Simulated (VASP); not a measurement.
# FeO (Wuestite) in VASP: further runs, part 3 of 3

VASP 6.6.1.

### Step 5. Elastic constants, PBEsol, collinear spin, ferromagnetic start

This run uses another cell than the first one, of 10.01 Å³/atom, 0.870 times its volume.

INCAR reads:

```
  PREC = Accurate
  ENCUT = 600
  EDIFF = 1E-8
  ISMEAR = -1
  SIGMA = 0.05
  LREAL = False
  LASPH = True
  NELM = 150
  ALGO = Normal
  ISIF = 3
  LWAVE = False
  LCHARG = False
  ISPIN = 2
  MAGMOM = 3 0
  LORBIT = 11
  LMAXMIX = 4
  GGA = PS
  NBANDS = 18
  IBRION = 6
  NFREE = 2
  POTIM = 0.015
  NSW = 1
```

KPOINTS reads:

```
regular mesh
0
Gamma
  10 10 10
```

POSCAR reads:

```
FeO
1.0
    0.0000000000      2.1554000000      2.1554000000
    2.1554000000      0.0000000000      2.1554000000
    2.1554000000      2.1554000000      0.0000000000
Fe O
1 1
Direct
    0.0000000000      0.0000000000      0.0000000000
    0.5000000000      0.5000000000      0.5000000000
```

Potentials or basis: VASP PAW PBE potentials, release 64 (Fe, O).

Launch:

```console
$ cat potpaw_PBE.64/Fe/POTCAR potpaw_PBE.64/O/POTCAR > POTCAR
$ mpirun -np 1 vasp_std > vasp.out
```

OUTCAR:

```text
PREC = Accurate
   ENCUT = 600
   EDIFF = 1E-8
   ISMEAR = -1
   LREAL = False
   LASPH = True
   NELM = 150
   ISIF = 3
   ISPIN = 2
   LORBIT = 11
   GGA = PS
   IBRION = 6
   NFREE = 2
   POTIM = 0.015
   NSW = 1

 ion  position               nearest neighbor table
   1  0.000  0.000  0.000-   2 2.16   2 2.16   2 2.16   2 2.16   2 2.16   2 2.16
   2  0.500  0.500  0.500-   1 2.16   1 2.16   1 2.16   1 2.16   1 2.16   1 2.16

  LATTYP: Found a face centered cubic cell.
 ALAT       =     4.3108000000

  Lattice vectors:

 A1 = (   0.0000000000,   2.1554000000,   2.1554000000)
 A2 = (   2.1554000000,   0.0000000000,   2.1554000000)
 A3 = (   2.1554000000,   2.1554000000,   0.0000000000)

Analysis of symmetry for initial positions (statically):
=====================================================================
 Subroutine PRICEL returns:
 Original cell was already a primitive cell.

 Routine SETGRP: Setting up the symmetry group for a
 face centered cubic supercell.

 Subroutine GETGRP returns: Found 48 space group operations
 (whereof 48 operations were pure point group operations)
 out of a pool of 48 trial point group operations.

The static configuration has the point symmetry O_h .

Analysis of symmetry for dynamics (positions and initial velocities):
=====================================================================
 Subroutine PRICEL returns:
 Original cell was already a primitive cell.

 Routine SETGRP: Setting up the symmetry group for a
 face centered cubic supercell.

 Subroutine GETGRP returns: Found 48 space group operations
 (whereof 48 operations were pure point group operations)
 out of a pool of 48 trial point group operations.

The dynamic configuration has the point symmetry O_h .

Analysis of structural, dynamic, and magnetic symmetry:
=====================================================================
 Subroutine PRICEL returns:
 Original cell was already a primitive cell.

 Routine SETGRP: Setting up the symmetry group for a
 face centered cubic supercell.

 Subroutine GETGRP returns: Found 48 space group operations
 (whereof 48 operations were pure point group operations)
 out of a pool of 48 trial point group operations.

The overall configuration has the point symmetry O_h .

 Subroutine INISYM returns: Found 48 space group operations
 (whereof 48 operations are pure point group operations),
 and found     1 'primitive' translations

----------------------------------------------------------------------------------------

                                     Primitive cell

  volume of cell :      20.0269

  direct lattice vectors                    reciprocal lattice vectors
     0.000000000  2.155400000  2.155400000    -0.231975503  0.231975503  0.231975503
[... 314 lines left out ...]
--------------------------------------- Ionic step       17  -------------------------------------------

 number of electron      14.0000000 magnetization       4.0011117

 Free energy of the ion-electron system (eV)
  ---------------------------------------------------
  ext. energy  EPLUGINS =         0.00000000
  ---------------------------------------------------
  free energy    TOTEN  =       -15.84702438 eV

  energy without entropy =      -15.83634210  energy(sigma->0) =      -15.84168324

 E-fermi :   6.0749     XC(G=0): -12.4115

 val. band max:        6.0721993015   @ k =   0.3000   0.0000   0.0000
 cond. band min:       6.0771542057   @ k =  -0.3000   0.1000   0.0000
 fundamental gap:      0.0049549042
 Fermi energy:         6.0749055124

 spin component 1

 k-point     1 :       0.0000    0.0000    0.0000
  band No.  band energies     occupation
      1     -14.6271      1.00000
      2       2.1427      1.00000
      3       2.1427      1.00000
      4       2.1840      1.00000
      5       2.1888      1.00000
      6       2.2736      1.00000
[... 493 lines left out ...]
     17      34.1975      0.00000
     18      35.3433      0.00000

 [... further k-points ...]

 spin component 2

 k-point     1 :       0.0000    0.0000    0.0000
  band No.  band energies     occupation
      1     -14.0668      1.00000
      2       2.8189      1.00000
      3       2.8207      1.00000
      4       2.8207      1.00000
      5       5.3260      1.00000
      6       5.3281      1.00000
[... 524 lines left out ...]
  FREE ENERGIE OF THE ION-ELECTRON SYSTEM (eV)
  ---------------------------------------------------
  free  energy   TOTEN  =       -15.8470243806 eV

  energy  without entropy=      -15.8363420953  energy(sigma->0) =      -15.84168324

 INTERNAL STRAIN TENSORS FROM STRAINED CELLS
 ============================================

 INTERNAL STRAIN TENSOR FOR ION    1 for displacements in x,y,z  (eV/Angst):
          X           Y           Z          XY          YZ          ZX
  --------------------------------------------------------------------------------
  x     0.00000     0.00000     0.00000    -0.00000     0.00000     0.00000
  y    -0.00000     0.00000    -0.00000    -0.00000    -0.00000     0.00000
  z     0.00000     0.00000     0.00000     0.00000    -0.00000     0.00000

 INTERNAL STRAIN TENSORS FROM DISPLACED ATOMS
 ============================================

 INTERNAL STRAIN TENSOR FOR ION    1 for displacements in x,y,z  (eV/Angst):
          X           Y           Z          XY          YZ          ZX
  --------------------------------------------------------------------------------
  x     0.00000     0.00000     0.00000     0.00000     0.00000     0.00000
  y     0.00000     0.00000     0.00000     0.00000     0.00000     0.00000
  z     0.00000     0.00000     0.00000     0.00000     0.00000     0.00000

 INTERNAL STRAIN TENSOR FOR ION    2 for displacements in x,y,z  (eV/Angst):
          X           Y           Z          XY          YZ          ZX
  --------------------------------------------------------------------------------
  x     0.00000     0.00000     0.00000     0.00000     0.00000     0.00000
  y     0.00000     0.00000     0.00000     0.00000     0.00000     0.00000
  z     0.00000     0.00000     0.00000     0.00000     0.00000     0.00000

 Eigenvectors and eigenvalues of the dynamical matrix
 ----------------------------------------------------

   1 f  =    6.825354 THz    42.884966 2PiTHz  227.669315 cm-1    28.227385 meV
             X         Y         Z           dx          dy          dz
      0.000000  0.000000  0.000000    -0.472693    0.000000    0.000000
      2.155400  2.155400  2.155400     0.881227    0.000000    0.000000
[... 21 lines left out ...]
   6 f/i=    0.006093 THz     0.038282 2PiTHz    0.203233 cm-1     0.025198 meV
             X         Y         Z           dx          dy          dz
      0.000000  0.000000  0.000000     0.000000    0.000000    0.881227
      2.155400  2.155400  2.155400     0.000000    0.000000    0.472693

--------------------------------------------------------------------------------------------------------

 ELASTIC MODULI CONTR FROM IONIC RELAXATION (kBar)
 Direction    XX          YY          ZZ          XY          YZ          ZX
 --------------------------------------------------------------------------------
 XX           0.0000      0.0000      0.0000      0.0000      0.0000      0.0000
 YY           0.0000      0.0000      0.0000      0.0000      0.0000      0.0000
 ZZ           0.0000      0.0000      0.0000      0.0000      0.0000      0.0000
 XY           0.0000      0.0000      0.0000      0.0000      0.0000      0.0000
 YZ           0.0000      0.0000      0.0000      0.0000      0.0000      0.0000
 ZX           0.0000      0.0000      0.0000      0.0000      0.0000      0.0000
 --------------------------------------------------------------------------------

 TOTAL ELASTIC MODULI (kBar)
 Direction    XX          YY          ZZ          XY          YZ          ZX
 --------------------------------------------------------------------------------
 XX        2447.9725   1458.7017   1458.7017     -0.0000      0.0000      0.0000
 YY        1458.7017   2447.9725   1458.7017      0.0000      0.0000     -0.0000
 ZZ        1458.7017   1458.7017   2447.9725     -0.0000      0.0000      0.0000
 XY          -0.0000      0.0000     -0.0000    385.0693     -0.0000      0.0000
 YZ           0.0000      0.0000      0.0000     -0.0000    385.0693      0.0000
 ZX           0.0000     -0.0000      0.0000      0.0000      0.0000    385.0693
 --------------------------------------------------------------------------------

 total charge

# of ion       s       p       d       tot
------------------------------------------
    1        0.292   0.364   6.086   6.742
    2        1.548   3.416   0.000   4.964
--------------------------------------------------
tot          1.840   3.780   6.086  11.706

 magnetization (x)

# of ion       s       p       d       tot
------------------------------------------
    1        0.026   0.021   3.564   3.611
    2        0.030   0.273   0.000   0.304
--------------------------------------------------
tot          0.056   0.294   3.564   3.915
```

OSZICAR:

```text
N       E                     dE             d eps       ncg     rms          rms(c)
DAV:   1     0.724151888734E+02    0.72415E+02   -0.73293E+03  3656   0.100E+03
DAV:   2    -0.132671798467E+02   -0.85682E+02   -0.73142E+02  3516   0.215E+02
DAV:   3    -0.181193182269E+02   -0.48521E+01   -0.47185E+01  3894   0.546E+01
[... 225 lines left out ...]
DAV:   5    -0.158470249493E+02   -0.64997E-05   -0.13668E-05  8326   0.239E-02    0.117E-02
DAV:   6    -0.158470242775E+02    0.67178E-06   -0.50044E-07  9098   0.754E-03    0.700E-03
DAV:   7    -0.158470243732E+02   -0.95663E-07   -0.66544E-07  8414   0.761E-03    0.142E-03
DAV:   8    -0.158470243832E+02   -0.10033E-07   -0.13323E-07  8160   0.248E-03    0.883E-04
DAV:   9    -0.158470243806E+02    0.26203E-08   -0.21807E-09  4274   0.329E-04
  17 F= -.15847024E+02 E0= -.15841683E+02  d E =-.106823E-01  mag=     4.0011
```

stdout:

```text
POSCAR found type information on POSCAR FeO
 POSCAR found :  2 types and       2 ions
 scaLAPACK will be used
 -----------------------------------------------------------------------------
|                                                                             |
|                                                                             |
|     You enforced a specific xc type in the INCAR file but a different       |
|     I HOPE YOU KNOW WHAT YOU ARE DOING!                                     |
[... 32 lines left out ...]
 Finite differences progress:
 bond charge predicted
 Finite differences progress:
 bond charge predicted
 Finite differences progress:
 bond charge predicted
 Finite differences progress:
 bond charge predicted
 Finite differences progress:
 bond charge predicted
 Finite differences progress:
 bond charge predicted
 Finite differences progress:
```

It took 15 min on 1 thread of Intel Xeon 6975P-C, shared host; peak memory 0.47 GiB.

What came out:

* Net moment: 4.00 μB per cell
* Site moments: Fe +3.61; O +0.30 μB
* Valence electrons inside the program's atomic spheres: Fe 6.74; O 4.96
* Elastic constants C11, C12, C44: 236, 137, 39 GPa
* Voigt bulk modulus: 170 GPa
* Highest phonon frequency at Γ, LO-TO splitting left out: 228 cm⁻¹

Phonon frequencies in cm⁻¹ (negative: imaginary):
| q point | frequencies |
| --- | --- |
| (0.000, 0.000, 0.000) | 0 0 0 228 228 228 |

Elastic tensor in Voigt notation (GPa, in the Cartesian axes of the cell as first typed):
```
236 137 137   0   0   0
137 236 137   0   0   0
137 137 236   0   0   0
  0   0   0  39   0   0
  0   0   0   0  39   0
  0   0   0   0   0  39
```

Clamped-ion elastic tensor (GPa):
```
236 137 137   0   0   0
137 236 137   0   0   0
137 137 236   0   0   0
  0   0   0  39   0   0
  0   0   0   0  39   0
  0   0   0   0   0  39
```

Pressure term: the cell is under a tension of 8.4 GPa (a pressure of −8.4 GPa), the mean of the first three numbers on OUTCAR's first "in kB" line. By the convention of its IBRION = 6 tables, VASP leaves the pressure out of the nine constants of the upper-left block (C11, C12, …, C33). The slopes of stress against strain, which give the moduli and decide stability, include it. So 8.4 GPa was taken from those nine, and the others, such as C44, are unchanged. That makes C11 236 GPa in place of 245, and the Voigt bulk modulus 170 GPa in place of 179. The table in the OUTCAR excerpt is as VASP printed it.

Caveat: the cell is under stress, which shifts elastic constants; the PAW data sets were made with another functional, which shifts forces and pressure a little; a cell with one magnetic atom can't hold antiferromagnetic order, which such compounds often take.

### Step 6. Vibrations by perturbation theory, LDA, collinear spin, ferromagnetic start

This run uses another cell than the first one, of 10.01 Å³/atom, 0.870 times its volume.

INCAR reads:

```
SYSTEM = FeO
ALGO = Normal ; EDIFF = 1E-8
ENCUT = 520 ; IBRION = 8
ISIF = 2 ; ISMEAR = -1
ISPIN = 2 ; LASPH = .TRUE.
LCHARG = .FALSE. ; LMAXMIX = 4
LORBIT = 11 ; LREAL = .FALSE.
LWAVE = .FALSE. ; MAGMOM = 3 0
NELM = 150 ; NSW = 1
PREC = Accurate ; SIGMA = 0.05
```

KPOINTS reads:

```
k-points
0
G
  8 8 8
  0 0 0
```

POSCAR is that of step 5.

Potentials or basis: VASP PAW LDA potentials, release 64 (Fe, O).

Launch:

```console
$ cat potpaw_LDA.64/Fe/POTCAR potpaw_LDA.64/O/POTCAR > POTCAR
$ mpirun -np 1 vasp_std > vasp.out
```

OUTCAR:

```text
SYSTEM = FeO
   EDIFF = 1E-8
   ENCUT = 520
   IBRION = 8
   ISIF = 2
   ISMEAR = -1
   ISPIN = 2
   LASPH = .TRUE.
   LORBIT = 11
   LREAL = .FALSE.
   NELM = 150
   NSW = 1
   PREC = Accurate

 ion  position               nearest neighbor table
   1  0.000  0.000  0.000-   2 2.16   2 2.16   2 2.16   2 2.16   2 2.16   2 2.16
   2  0.500  0.500  0.500-   1 2.16   1 2.16   1 2.16   1 2.16   1 2.16   1 2.16

  LATTYP: Found a face centered cubic cell.
 ALAT       =     4.3108000000

  Lattice vectors:

 A1 = (   0.0000000000,   2.1554000000,   2.1554000000)
 A2 = (   2.1554000000,   0.0000000000,   2.1554000000)
 A3 = (   2.1554000000,   2.1554000000,   0.0000000000)

Analysis of symmetry for initial positions (statically):
=====================================================================
 Subroutine PRICEL returns:
 Original cell was already a primitive cell.

 Routine SETGRP: Setting up the symmetry group for a
 face centered cubic supercell.

 Subroutine GETGRP returns: Found 48 space group operations
 (whereof 48 operations were pure point group operations)
 out of a pool of 48 trial point group operations.

[... 1025 lines left out ...]
 ------------------------------------
               1X          1Y          1Z          2X          2Y          2Z
  1X    -1.658249    0.000000    0.000000    1.658249    0.000000    0.000000
  1Y     0.000000   -1.658249    0.000000    0.000000    1.658249    0.000000
  1Z     0.000000    0.000000   -1.658249    0.000000    0.000000    1.658249
  2X     1.633073    0.000000    0.000000   -1.633073    0.000000    0.000000
  2Y     0.000000    1.633073    0.000000    0.000000   -1.633073    0.000000
  2Z     0.000000    0.000000    1.633073    0.000000    0.000000   -1.633073

 Eigenvectors and eigenvalues of the dynamical matrix
 ----------------------------------------------------

   1 f  =    5.674719 THz    35.655311 2PiTHz  189.288249 cm-1    23.468741 meV
             X         Y         Z           dx          dy          dz
      0.000000  0.000000  0.000000     0.000000   -0.110243   -0.461743
      2.155400  2.155400  2.155400     0.000000    0.204391    0.856075
[... 21 lines left out ...]
   6 f/i=    0.018137 THz     0.113956 2PiTHz    0.604975 cm-1     0.075007 meV
             X         Y         Z           dx          dy          dz
      0.000000  0.000000  0.000000     0.172070   -0.857724    0.096649
      2.155400  2.155400  2.155400     0.092810   -0.462633    0.052130

--------------------------------------------------------------------------------------------------------

 ELASTIC MODULI CONTR FROM IONIC RELAXATION (kBar)
 Direction    XX          YY          ZZ          XY          YZ          ZX
 --------------------------------------------------------------------------------
 XX           0.0000      0.0000      0.0000      0.0000      0.0000      0.0000
 YY           0.0000      0.0000      0.0000      0.0000      0.0000      0.0000
 ZZ           0.0000      0.0000      0.0000      0.0000      0.0000      0.0000
 XY           0.0000      0.0000      0.0000      0.0000      0.0000      0.0000
 YZ           0.0000      0.0000      0.0000      0.0000      0.0000      0.0000
 ZX           0.0000      0.0000      0.0000      0.0000      0.0000      0.0000
 --------------------------------------------------------------------------------

 total charge

# of ion       s       p       d       tot
------------------------------------------
    1        0.293   0.364   6.109   6.766
    2        1.544   3.408   0.000   4.952
--------------------------------------------------
tot          1.837   3.772   6.109  11.718

 magnetization (x)

# of ion       s       p       d       tot
------------------------------------------
    1        0.024   0.021   3.520   3.565
    2        0.030   0.285   0.000   0.315
--------------------------------------------------
tot          0.055   0.306   3.520   3.880
```

OSZICAR:

```text
N       E                     dE             d eps       ncg     rms          rms(c)
DAV:   1     0.729716555959E+02    0.72972E+02   -0.71391E+03  1604   0.127E+03
DAV:   2    -0.130144845827E+02   -0.85986E+02   -0.74357E+02  1593   0.253E+02
DAV:   3    -0.187426421708E+02   -0.57282E+01   -0.55158E+01  1748   0.729E+01
DAV:   4    -0.188114511504E+02   -0.68809E-01   -0.68691E-01  1698   0.799E+00
[... 49 lines left out ...]
RMM:  11    -0.350744659718E+00   -0.15594E-07    0.21773E-09  5003   0.315E-05    0.219E-05
RMM:  12    -0.350744551622E+00    0.10810E-06    0.14303E-09  4925   0.165E-05    0.651E-06
RMM:  13    -0.350744532892E+00    0.18731E-07    0.16543E-09  4798   0.571E-06    0.239E-06
RMM:  14    -0.350744520348E+00    0.12544E-07    0.29463E-09  4044   0.216E-06    0.560E-07
RMM:  15    -0.350744518853E+00    0.14950E-08   -0.17725E-08  2378   0.115E-06    0.189E-07
 Linear response finished
```

stdout:

```text
POSCAR found type information on POSCAR FeO
 POSCAR found :  2 types and       2 ions
 scaLAPACK will be used
 LDA part: xc-table for (Slater(with rela. corr.)+CA(PZ))
 , standard interpolation
 POSCAR, INCAR and KPOINTS ok, starting setup
 FFT: planning ... GRIDC
 FFT: planning ... GRID_SOFT
 FFT: planning ... GRID
 WAVECAR not read
 entering main loop
 Linear response reoptimize wavefunctions to high precision
 Linear response DOF=           2
 Linear response progress:
 first order change of Fermi-energy  -0.70337E-03
 force on displaced ion       1 direction 1 :  -1.658   0.000   0.000
 Linear response progress:
 first order change of Fermi-energy   0.16164E-02
 force on displaced ion       2 direction 1 :  -1.633   0.000   0.000
 Linear response finished
```

Wall time 38 s (1 thread of Intel Xeon 6975P-C (Granite Rapids), shared host); peak memory 0.2 GiB.

Results:

```
Net moment                                              : 3.99 μB per cell
Site moments                                            : Fe +3.56; O +0.32 μB
Valence electrons inside the program's atomic spheres   : Fe 6.77; O 4.95
Highest phonon frequency at Γ, LO-TO splitting left out : 189 cm⁻¹
```

Phonon frequencies in cm⁻¹ (negative: imaginary):
| q point | frequencies |
| --- | --- |
| (0.000, 0.000, 0.000) | -1 -1 -1 189 189 189 |

Caveat: the cell wasn't relaxed at this level first, which shifts response properties; a cell with one magnetic atom can't hold antiferromagnetic order, which such compounds often take.

### Step 7. Summary

| task | level | potentials or basis | U | cell | k mesh | cutoff (eV) | smearing | ions in elastic constants | gap on the mesh (eV) | pressure (GPa) | moment (μB) |
| --- | --- | --- | --- | --- | --- | --- | --- | --- | --- | --- | --- |
| single point | LDA+U | VASP PAW LDA potentials, release 64 (Fe, O) | Fe d U = 2.0 eV | a = 3.194 Å, angles 60.0°, 2 atoms | 11 × 11 × 11 | 520 | tetrahedron | - | none | -30.9 | 4.01 |
| single point | LDA+U | VASP PAW LDA potentials, release 64 (Fe, O) | Fe d U = 6.2 eV | a = 3.006 Å, angles 61.8°, 2 atoms | 11 × 11 × 11 | 520 | fermi-dirac 0.05 eV | - | none | -16.5 | 4.00 |
| relaxation of cell and atoms | LDA+U | VASP PAW LDA potentials, release 64 (Fe, O) | Fe d U = 6.2 eV | relaxed from a = 3.048 Å, angles 60.0°, 2 atoms | 11 × 11 × 11 | 600 | fermi-dirac 0.05 eV | - | none | -0.1 | 4.00 |
| elastic constants | PBEsol | VASP PAW PBE potentials, release 64 (Fe, O) | - | a = 3.048 Å, angles 60.0°, 2 atoms | 10 × 10 × 10 | 600 | fermi-dirac 0.05 eV | relaxed | - | - | 4.00 |
| vibrations by perturbation theory | LDA | VASP PAW LDA potentials, release 64 (Fe, O) | - | a = 3.048 Å, angles 60.0°, 2 atoms | 8 × 8 × 8 | 520 | fermi-dirac 0.05 eV | - | - | - | 3.99 |

Alike in all rows: spin collinear, ferromagnetic start.

Caveats: a cell with one magnetic atom can't hold antiferromagnetic order, which such compounds often take; the cell is under stress, which shifts elastic constants (some runs); the PAW data sets were made with another functional, which shifts forces and pressure a little (some runs); the cell wasn't relaxed at this level first, which shifts response properties (some runs).

Total energies depend on the potentials used, so only differences within one code and one set of settings carry meaning.
